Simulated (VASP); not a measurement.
# Ge (Fd-3m) in VASP: a series of runs

Aim: see how the results for Ge move with the level of theory and the settings. Levels: PBE, revPBE+D4, RPBE+D4, RPBE+D3(BJ). Tasks: single point, relaxation of cell and atoms.

All numbers are computed with VASP 6.6.1; they aren't measurements. Logs are shortened: lines on timing, memory, paths and dates and some standing lists are left out, and cuts for length are marked.

**Experimental background.**

From “Temperature-dependent photoluminescence in Ge: experiment and theory”, 2020, arxiv:2003.00143, for a bulk crystal of Ge at 0 K: band gap 0.744 eV (indirect).

The runs below are set against these values where they give the same quantity.

### Step 1. The cell of the first run

The structure is cubic, space group Fd-3m (No. 227). Conventional cell: a = 5.658 Å, b = 5.658 Å, c = 5.658 Å, α = 90.00°, β = 90.00°, γ = 90.00°. Within 3.2 Å of Ge (site symmetry -43m) lie 4 Ge at 2.45 Å.

### Step 2. Single point, PBE

INCAR reads:

```
SYSTEM = Ge
  PREC = Accurate
  ENCUT = 520
  EDIFF = 1E-6
  ISMEAR = 0
  SIGMA = 0.024
  LREAL = .False.
  LASPH = .True.
  NELM = 60
  ALGO = Normal
  ISIF = 2
  LWAVE = .False.
  LCHARG = .False.
  GGA = PE
  NBANDS = 21
```

KPOINTS reads:

```
Automatic mesh
0
Gamma
  8 8 8
  0 0 0
```

POSCAR reads:

```
Ge
1.0
    0.0000000000      2.8289100000      2.8289100000
    2.8289100000      0.0000000000      2.8289100000
    2.8289100000      2.8289100000      0.0000000000
Ge
2
Direct
    0.7500000000      0.7500000000      0.7500000000
    0.5000000000      0.5000000000      0.5000000000
```

Potentials or basis: VASP PAW PBE potentials, release 64 (Ge_d).

On the command line:

```
$ cat potpaw_PBE.64/Ge_d/POTCAR > POTCAR
$ mpirun -np 1 vasp_std > vasp.out
```

OUTCAR:

```text
SYSTEM = Ge
   PREC = Accurate
   ENCUT = 520
   EDIFF = 1E-6
   ISMEAR = 0
   LREAL = .False.
   LASPH = .True.
   NELM = 60
   ISIF = 2
   GGA = PE

 ion  position               nearest neighbor table
   1  0.750  0.750  0.750-   2 2.45   2 2.45   2 2.45   2 2.45
   2  0.500  0.500  0.500-   1 2.45   1 2.45   1 2.45   1 2.45

  LATTYP: Found a face centered cubic cell.
 ALAT       =     5.6578200000

  Lattice vectors:

 A1 = (   0.0000000000,   2.8289100000,   2.8289100000)
 A2 = (   2.8289100000,   0.0000000000,   2.8289100000)
 A3 = (   2.8289100000,   2.8289100000,   0.0000000000)

Analysis of symmetry for initial positions (statically):
=====================================================================
 Subroutine PRICEL returns:
 Original cell was already a primitive cell.

 Routine SETGRP: Setting up the symmetry group for a
 face centered cubic supercell.

 Subroutine GETGRP returns: Found 48 space group operations
 (whereof 24 operations were pure point group operations)
 out of a pool of 48 trial point group operations.

The static configuration has the point symmetry T_d .
 The point group associated with its full space group is O_h .

Analysis of symmetry for dynamics (positions and initial velocities):
=====================================================================
 Subroutine PRICEL returns:
 Original cell was already a primitive cell.

 Routine SETGRP: Setting up the symmetry group for a
 face centered cubic supercell.

 Subroutine GETGRP returns: Found 48 space group operations
 (whereof 24 operations were pure point group operations)
 out of a pool of 48 trial point group operations.

The dynamic configuration has the point symmetry T_d .
 The point group associated with its full space group is O_h .

 Subroutine INISYM returns: Found 48 space group operations
 (whereof 24 operations are pure point group operations),
 and found     1 'primitive' translations

----------------------------------------------------------------------------------------

                                     Primitive cell

  volume of cell :      45.2780

  direct lattice vectors                    reciprocal lattice vectors
     0.000000000  2.828910000  2.828910000    -0.176746521  0.176746521  0.176746521
     2.828910000  0.000000000  2.828910000     0.176746521 -0.176746521  0.176746521
     2.828910000  2.828910000  0.000000000     0.176746521  0.176746521 -0.176746521

  length of vectors
     4.000682889  4.000682889  4.000682889     0.306133954  0.306133954  0.306133954

  position of ions in fractional coordinates (direct lattice)
     0.750000000  0.750000000  0.750000000
     0.500000000  0.500000000  0.500000000

  ion indices of the primitive-cell ions
   primitive index   ion index
                 1           1
                 2           2

----------------------------------------------------------------------------------------

 KPOINTS: Automatic mesh

Automatic generation of k-mesh.
 Grid dimensions read from file:
 generate k-points for:    8    8    8

 Generating k-lattice:

  Cartesian coordinates                     Fractional coordinates (reciprocal lattice)
    -0.022093315  0.022093315  0.022093315     0.125000000  0.000000000  0.000000000
     0.022093315 -0.022093315  0.022093315     0.000000000  0.125000000  0.000000000
     0.022093315  0.022093315 -0.022093315     0.000000000  0.000000000  0.125000000

  Length of vectors
     0.038266744  0.038266744  0.038266744

  Shift w.r.t. Gamma in fractional coordinates (k-lattice)
     0.000000000  0.000000000  0.000000000

 Subroutine IBZKPT returns following result:
 ===========================================

 Found     29 irreducible k-points:

 Following reciprocal coordinates:
            Coordinates               Weight
  0.000000  0.000000  0.000000      1.000000
  0.125000  0.000000  0.000000      8.000000
  0.250000  0.000000  0.000000      8.000000
  0.375000  0.000000  0.000000      8.000000
  0.500000  0.000000  0.000000      4.000000
  0.125000  0.125000  0.000000      6.000000
[... 16 lines left out ...]
  0.500000  0.250000  0.125000     48.000000
 -0.375000  0.250000  0.125000     24.000000
 [... further k-points ...]
   k-points           NKPTS =     29   k-points in BZ     NKDIM =     29   number of bands    NBANDS=     21
   number of dos      NEDOS =    301   number of ions     NIONS =      2
   total plane-waves  NPLWV =  27000
   dimension x,y,z NGX =    30 NGY =   30 NGZ =   30
   dimension x,y,z NGXF=    60 NGYF=   60 NGZF=   60
   ions per type =               2
   NGX,Y,Z   is equivalent  to a cutoff of  12.47, 12.47, 12.47 a.u.
   NGXF,Y,Z  is equivalent  to a cutoff of  24.93, 24.93, 24.93 a.u.
 SYSTEM =  Ge
   PREC   = accura    normal or accurate (medium, high low for compatibility)
   ISTART =      0    job   : 0-new  1-cont  2-samecut
   ICHARG =      2    charge: 1-file 2-atom 10-const
   ISPIN  =      1    spin polarized calculation?
   LNONCOLLINEAR =      F non collinear calculations
   LSORBIT =      F    spin-orbit coupling
   LASPH  =      T    aspherical Exc in radial PAW
   ENCUT  =  520.0 eV  38.22 Ry    6.18 a.u.   7.44  7.44  7.44*2*pi/ulx,y,z
   NELM   =     60;   NELMIN=  2; NELMDL= -5     # of ELM steps
   EDIFF  = 0.1E-05   stopping-criterion for ELM
   LREAL  =      F    real-space projection
   EDIFFG = 0.1E-04   stopping-criterion for IOM
   NSW    =      0    number of steps for IOM
   IBRION =     -1    ionic relax: 0-MD 1-quasi-New 2-CG
   NFREE  =      0    steps in history (QN), initial steepest desc. (CG)
   ISIF   =      2    stress and relaxation
   ISYM   =      2    0-nonsym 1-usesym 2-fastsym
   POTIM  = 0.5000    time-step for ionic-motion
   TEBEG  =    0.0;   TEEND  =   0.0 temperature during run
   PSTRESS=    0.0 pullay stress
   NELECT =      28.0000    total number of electrons
   NUPDOWN=      -1.0000    fix difference up-down
   EMIN   =  10.00;   EMAX   =-10.00  energy-range for DOS
   EFERMI =   0.00;   METHOD = LEGACY
   ISMEAR =     0;   SIGMA  =   0.02  broadening in eV -4-tet -1-fermi 0-gaus
   EFERMI_NEDOS =   21; number of points for ismear=-14 and -15
   IALGO  =     38    algorithm
   IMIX   =      4    mixing-type and parameters
     AMIX     =   0.40;   BMIX     =  1.00
     AMIX_MAG =   1.60;   BMIX_MAG =  1.00
  volume/ion in A,a.u.               =      22.64       152.78
  Fermi-wavevector in a.u.,A,eV,Ry     =   1.394756  2.635708 26.468033  1.945346
  Thomas-Fermi vector in A             =   2.518275
   LORBIT       =      0    0 simple, 1 ext, 2 COOP (PROOUT), +10 PAW based schemes
   GGA     = PE    functional components
   LHFCALC =     F    Hartree Fock is set to
   AEXX    =    0.0000 exact exchange contribution
   IVDW    =     0    specifies the selected vdW correction
   LEPSILON=     F    determine dielectric tensor
   LRPA    =     F    only Hartree local field effects (RPA)
 non-spin polarized calculation
 Gauss-broadening in eV      SIGMA  =   0.02
  energy-cutoff  :      520.00
  volume of cell :       45.28
 maximum number of plane-waves:      1243
 NGX is ok and might be reduce to    30
   NGX = 15   NGY = 15   NGZ = 15

 number of electron      28.0000022 magnetization

 Free energy of the ion-electron system (eV)
  ---------------------------------------------------
  ext. energy  EPLUGINS =         0.00000000
  ---------------------------------------------------
  free energy    TOTEN  =        -8.99884947 eV

  energy without entropy =       -8.99879755  energy(sigma->0) =       -8.99882351

 E-fermi :   5.0179     XC(G=0):  -9.9229

 val. band max:        4.9945427092   @ k =   0.0000   0.0000   0.0000
 cond. band min:       5.0292159822   @ k =   0.0000   0.0000   0.0000
 fundamental gap:      0.0346732730
 Fermi energy:         5.0179115670

 k-point     1 :       0.0000    0.0000    0.0000
  band No.  band energies     occupation
      1     -19.8207      2.00000
      2     -19.8207      2.00000
      3     -19.8207      2.00000
      4     -19.7846      2.00000
      5     -19.7846      2.00000
      6     -19.5740      2.00000
[... 13 lines left out ...]
     20      14.4761      0.00000
     21      14.4761      0.00000

 k-point     2 :       0.1250    0.0000    0.0000
  band No.  band energies     occupation
      1     -19.8288      2.00000
      2     -19.8288      2.00000
      3     -19.8182      2.00000
      4     -19.7732      2.00000
      5     -19.7732      2.00000
      6     -19.5859      2.00000
[... 13 lines left out ...]
     20      13.5766      0.00000
     21      13.5766      0.00000

 k-point     3 :       0.2500    0.0000    0.0000
  band No.  band energies     occupation
      1     -19.8389      2.00000
      2     -19.8389      2.00000
      3     -19.8120      2.00000
      4     -19.7560      2.00000
      5     -19.7560      2.00000
      6     -19.5996      2.00000
[... 13 lines left out ...]
     20      13.3274      0.00000
     21      13.3274      0.00000

 k-point     4 :       0.3750    0.0000    0.0000
  band No.  band energies     occupation
      1     -19.8439      2.00000
      2     -19.8439      2.00000
      3     -19.8057      2.00000
      4     -19.7455      2.00000
      5     -19.7455      2.00000
      6     -19.6067      2.00000
[... 13 lines left out ...]
     20      14.5039      0.00000
     21      14.5039      0.00000

 k-point     5 :       0.5000    0.0000    0.0000
  band No.  band energies     occupation
      1     -19.8451      2.00000
      2     -19.8451      2.00000
      3     -19.8031      2.00000
      4     -19.7426      2.00000
      5     -19.7426      2.00000
      6     -19.6083      2.00000
[... 13 lines left out ...]
     20      16.0845      0.00000
     21      16.2182      0.00000
[... 382 lines left out ...]
     20      16.6054      0.00000
     21      17.8363      0.00000

 k-point    22 :       0.3750    0.2500    0.1250
  band No.  band energies     occupation
      1     -19.8493      2.00000
      2     -19.8468      2.00000
      3     -19.8040      2.00000
      4     -19.7483      2.00000
      5     -19.7198      2.00000
      6     -19.6505      2.00000
[... 13 lines left out ...]
     20      15.1340      0.00000
     21      15.3940      0.00000

 k-point    23 :       0.5000    0.2500    0.1250
  band No.  band energies     occupation
      1     -19.8612      2.00000
      2     -19.8533      2.00000
      3     -19.7822      2.00000
      4     -19.7334      2.00000
      5     -19.7071      2.00000
      6     -19.6591      2.00000
[... 13 lines left out ...]
     20      14.6693      0.00000
     21      16.5255      0.00000

 k-point    24 :      -0.3750    0.2500    0.1250
  band No.  band energies     occupation
      1     -19.8664      2.00000
      2     -19.8546      2.00000
      3     -19.7724      2.00000
      4     -19.7224      2.00000
      5     -19.7086      2.00000
      6     -19.6540      2.00000
[... 13 lines left out ...]
     20      15.9593      0.00000
     21      16.4688      0.00000

 [... further k-points ...]

------------------------ aborting loop because EDIFF is reached ----------------------------------------

  FORCE on cell =-STRESS in cart. coord.  units (eV):
  Direction    XX          YY          ZZ          XY          YZ          ZX
  --------------------------------------------------------------------------------------
  -------------------------------------------------------------------------------------
  Total        0.9873881      0.9873881      0.9873881      0.0000000      0.0000000      0.0000000
  in kB       34.9390479     34.9390479     34.9390479      0.0000000      0.0000000      0.0000000
  external PRESSURE =      34.9390479 kB  Pullay stress =       0.0000000 kB

 VOLUME and BASIS-vectors are now :
 -----------------------------------------------------------------------------
  energy-cutoff  :      520.00
  volume of cell :       45.28
      direct lattice vectors                 reciprocal lattice vectors
     0.000000000  2.828910000  2.828910000    -0.176746521  0.176746521  0.176746521
     2.828910000  0.000000000  2.828910000     0.176746521 -0.176746521  0.176746521
     2.828910000  2.828910000  0.000000000     0.176746521  0.176746521 -0.176746521

 POSITION                                       TOTAL-FORCE (eV/Angst)
 -----------------------------------------------------------------------------------
      4.24336      4.24336      4.24336        -0.000000     -0.000000     -0.000000
      2.82891      2.82891      2.82891         0.000000      0.000000      0.000000
 -----------------------------------------------------------------------------------
    total drift:                                0.000000     -0.000000     -0.000000

  FREE ENERGIE OF THE ION-ELECTRON SYSTEM (eV)
  ---------------------------------------------------
  free  energy   TOTEN  =        -8.9988494724 eV

  energy  without entropy=       -8.9987975541  energy(sigma->0) =       -8.99882351
```

Wall time 54 s (1 thread of AMD EPYC 7R13, shared host); peak memory 0.14 GiB.

What came out:

```
Free energy            : -8.9988 eV
Pressure               : 3.5 GPa
Band gap on the k mesh : 0.03 eV, direct
```

Levels at points of the mesh, in eV from the valence-band top:
| k point | band 12 | band 13 | band 14 | band 15 | band 16 | band 17 |
| --- | --- | --- | --- | --- | --- | --- |
| (0.00, 0.00, 0.00) | 0.00 | 0.00 | 0.00 | 0.03 | 2.55 | 2.55 |
| (0.50, 0.00, 0.00) | -7.60 | -1.41 | -1.41 | 0.18 | 3.75 | 3.75 |
| (0.50, 0.50, 0.00) | -8.89 | -3.07 | -3.07 | 0.75 | 0.75 | 9.52 |

A k mesh can miss the band edges.

### Step 3. Single point, revPBE+D4

This run uses another cell than the first one, of 22.93 Å³/atom, 1.013 times its volume.

INCAR reads:

```
PREC     = Accurate       # precision mode
ENCUT    = 520            # plane-wave cutoff, eV
EDIFF    = 1E-6           # SCF threshold, eV
ISMEAR   = -1             # smearing method
SIGMA    = 0.05           # smearing width, eV
LREAL    = False          # projectors in reciprocal space
LASPH    = True           # aspherical terms in the spheres
NELM     = 100            # most SCF steps
ALGO     = Normal         # electronic algorithm
ISIF     = 2              # what is computed and relaxed
LWAVE    = False          # write WAVECAR
LCHARG   = False          # write CHGCAR
GGA      = RE             # functional
IVDW     = 13             # dispersion correction
NBANDS   = 21             # bands
```

KPOINTS reads:

```
regular mesh
0
Gamma
  8 8 8
```

POSCAR reads:

```
Ge
1.0
    0.0000000000      2.8410420520      2.8410420520
    2.8410420520      0.0000000000      2.8410420520
    2.8410420520      2.8410420520      0.0000000000
Ge
2
Direct
    0.7500000000      0.7500000000      0.7500000000
    0.5000000000      0.5000000000      0.5000000000
```

Potentials or basis: VASP PAW PBE potentials, release 64 (Ge_d).

On the command line:

```
$ cat potpaw_PBE.64/Ge_d/POTCAR > POTCAR
$ mpirun -np 1 vasp_std > vasp.out
```

Run time: 53 s. Hardware: 1 thread of AMD EPYC 7R13, shared host; peak memory 0.14 GiB.

Results (log left out):

```
Free energy                : -9.4905 eV
Pressure                   : -0.2 GPa
Dispersion energy per atom : -0.533 eV
```

Levels at points of the mesh, in eV from the Fermi level:
| k point | band 12 | band 13 | band 14 | band 15 | band 16 | band 17 |
| --- | --- | --- | --- | --- | --- | --- |
| (0.00, 0.00, 0.00) | -0.05 | -0.05 | -0.05 | -0.04 | 2.51 | 2.51 |
| (0.50, 0.00, 0.00) | -7.56 | -1.43 | -1.43 | 0.16 | 3.71 | 3.71 |
| (0.50, 0.50, 0.00) | -8.86 | -3.07 | -3.07 | 0.78 | 0.78 | 9.40 |

Caveat: the PAW data sets were made with another functional, which shifts forces and pressure a little; pairwise dispersion overbinds metals, which lowers pressure and volume.

### Step 4. Single point, RPBE+D4

This run uses another cell than the first one, of 22.82 Å³/atom, 1.008 times its volume.

INCAR reads:

```
SYSTEM = Ge
PREC = Accurate
ENCUT = 520
EDIFF = 1E-6
ISMEAR = -1
SIGMA = 0.05
LREAL = .FALSE.
LASPH = .TRUE.
NELM = 100
ALGO = Normal
ISIF = 2
LWAVE = .FALSE.
LCHARG = .TRUE.
GGA = RP
IVDW = 13
LELF = .TRUE.
LVHAR = .TRUE.
NBANDS = 21
```

KPOINTS reads:

```
Automatic mesh
0
G
  8 8 8
  0 0 0
```

POSCAR reads:

```
Ge
1.0
    0.0000000000      2.8363923887      2.8363923887
    2.8363923887      0.0000000000      2.8363923887
    2.8363923887      2.8363923887      0.0000000000
Ge
2
Direct
    0.7500000000      0.7500000000      0.7500000000
    0.5000000000      0.5000000000      0.5000000000
```

On the command line:

```
$ cat potpaw_PBE.64/Ge_d/POTCAR > POTCAR
$ mpirun -np 1 vasp_std > vasp.out
```

It took 56 s on 1 thread of AMD EPYC 7R13, shared host; peak memory 0.14 GiB.

It converged, with:

```
Free energy                : -9.5125 eV
Pressure                   : -0.2 GPa
Band gap on the k mesh     : 0.08 eV, direct
Dispersion energy per atom : -0.602 eV
```

Levels at points of the mesh, in eV from the valence-band top:
| k point | band 10 | band 11 | band 12 | band 13 | band 14 | band 15 | band 16 | band 17 | band 18 | band 19 |
| --- | --- | --- | --- | --- | --- | --- | --- | --- | --- | --- |
| (0.00, 0.00, 0.00) | -24.58 | -12.68 | 0.00 | 0.00 | 0.00 | 0.08 | 2.56 | 2.56 | 2.56 | 6.61 |
| (0.50, 0.00, 0.00) | -24.55 | -10.61 | -7.53 | -1.39 | -1.39 | 0.25 | 3.76 | 3.76 | 7.28 | 10.67 |
| (0.50, 0.50, 0.00) | -24.54 | -8.82 | -8.82 | -3.04 | -3.04 | 0.84 | 0.84 | 9.50 | 9.50 | 11.66 |

Caveat: the PAW data sets were made with another functional, which shifts forces and pressure a little.

(Part 1 of 2 ends here.)
